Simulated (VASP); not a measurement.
# AlNi (R-3m) in VASP: a series of runs, part 2 of 2

VASP 6.6.1.

### Step 3. Single point, PBE, collinear spin, ferromagnetic start (equal xy, yz and zx shear strains of -1 %)

The input, INCAR:

```
PREC = Accurate ; ENCUT = 520
EDIFF = 1E-6 ; ISMEAR = -1
SIGMA = 0.05 ; LREAL = False
LASPH = True ; NELM = 150
ALGO = Normal ; ISIF = 2
LWAVE = False ; LCHARG = False
ISPIN = 2 ; MAGMOM = 0 1.5
LORBIT = 11 ; LMAXMIX = 4
GGA = PE ; NBANDS = 18
```

The input, KPOINTS:

```
regular mesh
0
Gamma
  13 13 13
```

The input, POSCAR:

```
AlNi
1.0
    2.8810000000     -0.0144050000     -0.0144050000
   -0.0144050000      2.8810000000     -0.0144050000
   -0.0144050000     -0.0144050000      2.8810000000
Al Ni
1 1
Direct
    0.0000000000      0.0000000000      0.0000000000
    0.5000000000      0.5000000000      0.5000000000
```

Potentials or basis: VASP PAW PBE potentials, release 64 (Al, Ni).

Run with:

```bash
$ cat potpaw_PBE.64/Al/POTCAR potpaw_PBE.64/Ni/POTCAR > POTCAR
$ mpirun -np 1 vasp_std > vasp.out
```

OUTCAR:

```text
PREC = Accurate
   ENCUT = 520
   EDIFF = 1E-6
   ISMEAR = -1
   LREAL = False
   LASPH = True
   NELM = 150
   ISIF = 2
   ISPIN = 2
   LORBIT = 11
   GGA = PE

 ion  position               nearest neighbor table
   1  0.000  0.000  0.000-   2 2.47   2 2.47   2 2.50   2 2.50   2 2.50   2 2.50   2 2.50   2 2.50

   2  0.500  0.500  0.500-   1 2.47   1 2.47   1 2.50   1 2.50   1 2.50   1 2.50   1 2.50   1 2.50

  LATTYP: Found a trigonal (rhomboedric) cell.
 ALAT       =     2.8810720241
 COS(alpha) =    -0.0099745013

  Lattice vectors:
[... 1226 lines left out ...]
  external PRESSURE =      20.0953828 kB  Pullay stress =       0.0000000 kB

 VOLUME and BASIS-vectors are now :
 -----------------------------------------------------------------------------
  energy-cutoff  :      520.00
  volume of cell :       23.91
      direct lattice vectors                 reciprocal lattice vectors
     2.881000000 -0.014405000 -0.014405000     0.347119144  0.001744317  0.001744317
    -0.014405000  2.881000000 -0.014405000     0.001744317  0.347119144  0.001744317
    -0.014405000 -0.014405000  2.881000000     0.001744317  0.001744317  0.347119144

 POSITION                                       TOTAL-FORCE (eV/Angst)
 -----------------------------------------------------------------------------------
      0.00000      0.00000      0.00000        -0.000000      0.000000      0.000000
      1.42609      1.42609      1.42609         0.000000     -0.000000      0.000000
 -----------------------------------------------------------------------------------
    total drift:                                0.000000      0.000000     -0.000000

  FREE ENERGIE OF THE ION-ELECTRON SYSTEM (eV)
  ---------------------------------------------------
  free  energy   TOTEN  =       -10.5405401284 eV

  energy  without entropy=      -10.5355771958  energy(sigma->0) =      -10.53805866

 total charge

# of ion       s       p       d       tot
------------------------------------------
    1        0.384   0.414   0.000   0.798
    2        0.475   0.516   8.475   9.466
--------------------------------------------------
tot          0.859   0.930   8.475  10.263

 magnetization (x)

# of ion       s       p       d       tot
------------------------------------------
    1        0.000  -0.000   0.000   0.000
    2       -0.000  -0.000   0.000   0.000
--------------------------------------------------
tot          0.000  -0.000   0.000   0.000
```

OSZICAR:

```text
N       E                     dE             d eps       ncg     rms          rms(c)
DAV:   1     0.452041345882E+02    0.45204E+02   -0.50832E+03 17236   0.756E+02
DAV:   2    -0.921080761301E+01   -0.54415E+02   -0.47897E+02 17976   0.162E+02
DAV:   3    -0.118051516964E+02   -0.25943E+01   -0.25457E+01 19744   0.364E+01
DAV:   4    -0.118384503018E+02   -0.33299E-01   -0.33270E-01 19466   0.365E+00
DAV:   5    -0.118391781794E+02   -0.72788E-03   -0.72783E-03 19394   0.591E-01    0.132E+01
DAV:   6    -0.142556840442E+02   -0.24165E+01   -0.43376E+01 18998   0.779E+01    0.174E+01
DAV:   7    -0.105626899963E+02    0.36930E+01   -0.13208E+01 18884   0.457E+01    0.186E+00
DAV:   8    -0.105532112164E+02    0.94788E-02   -0.37338E-01 21810   0.579E+00    0.109E+00
DAV:   9    -0.105402891476E+02    0.12922E-01   -0.37945E-02 20088   0.178E+00    0.629E-01
DAV:  10    -0.105406080570E+02   -0.31891E-03   -0.16159E-03 22724   0.371E-01    0.196E-01
DAV:  11    -0.105404696706E+02    0.13839E-03   -0.14369E-03 21838   0.319E-01    0.952E-02
DAV:  12    -0.105405448806E+02   -0.75210E-04   -0.21259E-04 20712   0.136E-01    0.397E-02
DAV:  13    -0.105405397316E+02    0.51490E-05   -0.18926E-05 21882   0.463E-02    0.108E-02
DAV:  14    -0.105405401284E+02   -0.39674E-06   -0.19512E-06 10796   0.138E-02
   1 F= -.10540540E+02 E0= -.10538059E+02  d E =-.496293E-02  mag=    -0.0000
```

stdout:

```text
POSCAR found type information on POSCAR AlNi
 POSCAR found :  2 types and       2 ions
 scaLAPACK will be used
 LDA part: xc-table for (Slater+PW92), standard interpolation
 POSCAR, INCAR and KPOINTS ok, starting setup
 FFT: planning ... GRIDC
 FFT: planning ... GRID_SOFT
 FFT: planning ... GRID
 WAVECAR not read
 entering main loop
```

It took 55 s on 1 thread of Intel Xeon 6975P-C (Granite Rapids), shared host; peak memory 0.26 GiB.

Results:

```yaml
Free_energy: -10.5405 eV
Pressure: 2.0 GPa
Net_moment: 0.00 μB per cell
Valence_electrons_inside_the_program's_atomic_spheres: Al 0.80; Ni 9.47
```

Caveat: the cell differs from its parent crystal (equal xy, yz and zx shear strains of -1 %); the moments typed at the start vanished in this run.

### Step 4. Single point, PBE, collinear spin, ferromagnetic start (equal xy, yz and zx shear strains of +2 %)

The input, INCAR:

```
ALGO     = Normal         # electronic algorithm
EDIFF    = 1E-6           # SCF threshold, eV
ENCUT    = 520            # plane-wave cutoff, eV
GGA      = PE             # functional
ISIF     = 2              # what is computed and relaxed
ISMEAR   = -1             # smearing method
ISPIN    = 2              # spin polarisation
LASPH    = True           # aspherical terms in the spheres
LCHARG   = False          # write CHGCAR
LMAXMIX  = 4              # l up to which the mixer works
LORBIT   = 11             # projections on sites
LREAL    = False          # projectors in reciprocal space
LWAVE    = False          # write WAVECAR
MAGMOM   = 0 1.5          # initial moments
NBANDS   = 18             # bands
NELM     = 150            # most SCF steps
PREC     = Accurate       # precision mode
SIGMA    = 0.05           # smearing width, eV
```

The input, KPOINTS:

```
k-points
0
Gamma
  13 13 13
```

The input, POSCAR:

```
AlNi
1.0
    2.8810000000      0.0288100000      0.0288100000
    0.0288100000      2.8810000000      0.0288100000
    0.0288100000      0.0288100000      2.8810000000
Al Ni
1 1
Direct
    0.0000000000      0.0000000000      0.0000000000
    0.5000000000      0.5000000000      0.5000000000
```

Potentials or basis: VASP PAW PBE potentials, release 64 (Al, Ni).

Run with:

```bash
$ cat potpaw_PBE.64/Al/POTCAR potpaw_PBE.64/Ni/POTCAR > POTCAR
$ mpirun -np 1 vasp_std > vasp.out
```

OUTCAR:

```text
EDIFF = 1E-6
   ENCUT = 520
   GGA = PE
   ISIF = 2
   ISMEAR = -1
   ISPIN = 2
   LASPH = True
   LORBIT = 11
   LREAL = False
   NELM = 150
   PREC = Accurate

 ion  position               nearest neighbor table
   1  0.000  0.000  0.000-   2 2.48   2 2.48   2 2.48   2 2.48   2 2.48   2 2.48   2 2.54   2 2.54

   2  0.500  0.500  0.500-   1 2.48   1 2.48   1 2.48   1 2.48   1 2.48   1 2.48   1 2.54   1 2.54

  LATTYP: Found a trigonal (rhomboedric) cell.
 ALAT       =     2.8812880856
 COS(alpha) =     0.0200959808

  Lattice vectors:

[... 1225 lines left out ...]
  external PRESSURE =      21.7677091 kB  Pullay stress =       0.0000000 kB

 VOLUME and BASIS-vectors are now :
 -----------------------------------------------------------------------------
  energy-cutoff  :      520.00
  volume of cell :       23.91
      direct lattice vectors                 reciprocal lattice vectors
     2.881000000  0.028810000  0.028810000     0.347170447 -0.003437331 -0.003437331
     0.028810000  2.881000000  0.028810000    -0.003437331  0.347170447 -0.003437331
     0.028810000  0.028810000  2.881000000    -0.003437331 -0.003437331  0.347170447

 POSITION                                       TOTAL-FORCE (eV/Angst)
 -----------------------------------------------------------------------------------
      0.00000      0.00000      0.00000        -0.000000      0.000000      0.000000
      1.46931      1.46931      1.46931         0.000000     -0.000000      0.000000
 -----------------------------------------------------------------------------------
    total drift:                                0.000000      0.000000     -0.000000

  FREE ENERGIE OF THE ION-ELECTRON SYSTEM (eV)
  ---------------------------------------------------
  free  energy   TOTEN  =       -10.5324799771 eV

  energy  without entropy=      -10.5273133457  energy(sigma->0) =      -10.52989666

 total charge

# of ion       s       p       d       tot
------------------------------------------
    1        0.384   0.414   0.000   0.798
    2        0.475   0.516   8.475   9.467
--------------------------------------------------
tot          0.860   0.930   8.475  10.265

 magnetization (x)

# of ion       s       p       d       tot
------------------------------------------
    1        0.000  -0.000   0.000   0.000
    2       -0.000  -0.000   0.000   0.000
--------------------------------------------------
tot          0.000  -0.000   0.000   0.000
```

OSZICAR:

```text
N       E                     dE             d eps       ncg     rms          rms(c)
DAV:   1     0.460021150182E+02    0.46002E+02   -0.50317E+03 17078   0.757E+02
DAV:   2    -0.915771764152E+01   -0.55160E+02   -0.48514E+02 17994   0.163E+02
DAV:   3    -0.117953147597E+02   -0.26376E+01   -0.25836E+01 19858   0.366E+01
DAV:   4    -0.118295104081E+02   -0.34196E-01   -0.34164E-01 19394   0.370E+00
DAV:   5    -0.118302565502E+02   -0.74614E-03   -0.74609E-03 19442   0.595E-01    0.132E+01
DAV:   6    -0.142406371061E+02   -0.24104E+01   -0.43273E+01 18958   0.778E+01    0.173E+01
DAV:   7    -0.105547397646E+02    0.36859E+01   -0.13184E+01 18852   0.456E+01    0.185E+00
DAV:   8    -0.105452033548E+02    0.95364E-02   -0.37217E-01 21794   0.579E+00    0.109E+00
DAV:   9    -0.105322131649E+02    0.12990E-01   -0.38386E-02 20118   0.180E+00    0.629E-01
DAV:  10    -0.105325511909E+02   -0.33803E-03   -0.15985E-03 22832   0.369E-01    0.196E-01
DAV:  11    -0.105324087184E+02    0.14247E-03   -0.14325E-03 21874   0.318E-01    0.958E-02
DAV:  12    -0.105324847984E+02   -0.76080E-04   -0.21592E-04 20640   0.136E-01    0.397E-02
DAV:  13    -0.105324796342E+02    0.51642E-05   -0.18929E-05 21928   0.464E-02    0.109E-02
DAV:  14    -0.105324799771E+02   -0.34293E-06   -0.19107E-06 10720   0.137E-02
   1 F= -.10532480E+02 E0= -.10529897E+02  d E =-.516663E-02  mag=    -0.0000
```

It took 53 s on 1 thread of Intel Xeon 6975P-C (Granite Rapids), shared host; peak memory 0.26 GiB.

Results:

| Quantity | Value |
| --- | --- |
| Free energy | -10.5325 eV |
| Pressure | 2.2 GPa |
| Net moment | 0.00 μB per cell |
| Valence electrons inside the program's atomic spheres | Al 0.80; Ni 9.47 |

Levels at points of the mesh, in eV from the Fermi level:
Spin up:
```tsv
k point	band 3	band 4	band 5	band 6	band 7	band 8	band 9	band 10
(0.00, 0.00, 0.00)	-3.21	-1.56	-1.56	-1.48	5.45	5.45	5.66	8.15
```
Spin down:
```tsv
k point	band 3	band 4	band 5	band 6	band 7	band 8	band 9	band 10
(0.00, 0.00, 0.00)	-3.21	-1.56	-1.56	-1.48	5.45	5.45	5.66	8.15
```

Caveat: the cell differs from its parent crystal (equal xy, yz and zx shear strains of +2 %); the moments typed at the start vanished in this run.
